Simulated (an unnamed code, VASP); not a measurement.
## One calculation of TiO, two programs

```xyz
2
Lattice="3.0310 0.0000 0.0000 -1.5155 2.6249 0.0000 0.0000 0.0000 3.2377" Properties=species:S:1:pos:R:3 pbc="T T T"
Ti    1.5155    0.8750    0.0000
O     0.0000    0.0000    1.3939
```

Alike in both runs: task single point; functional r2SCAN; k mesh 12 × 12 × 10; occupations gaussian, width 0.03 eV; no spin polarisation.

|  | VASP | unnamed code |
| --- | --- | --- |
| version | VASP 6.6.1 | unnamed code |
| potentials or method | VASP PAW PBE potentials, release 64 (Ti_sv, O), cutoff 660 eV | scalar-relativistic, plane waves, PAW |
| valence electrons in the cell | 18 | 18 |

|  | VASP | unnamed code | unnamed code less VASP |
| --- | --- | --- | --- |
| gap on the k mesh at the Fermi level (eV) | 0.09 | 0.09 | +0.002 |
| least direct gap on the mesh (eV) | 0.14 | 0.14 | 0.000 |
| rms of the force components (eV/Å) | 0.136 | 0.118 | -0.0186 |

VASP's potentials were made for PBE, not for r2SCAN. Atom by atom the forces differ by 0.019 eV/Å (rms over components).

How long it took:

- unnamed code: 14 s of wall time on 1 thread of an AMD EPYC (Zen 3), started by `dft run input.yaml --threads 1 --pin off --max-ram 2560MiB --backend cpu --events-out ev --progress --plain --runs-dir out`.

Each run was timed once on a shared host, so it is rough. A time includes anything else that the run computed. The unnamed code was a development build.
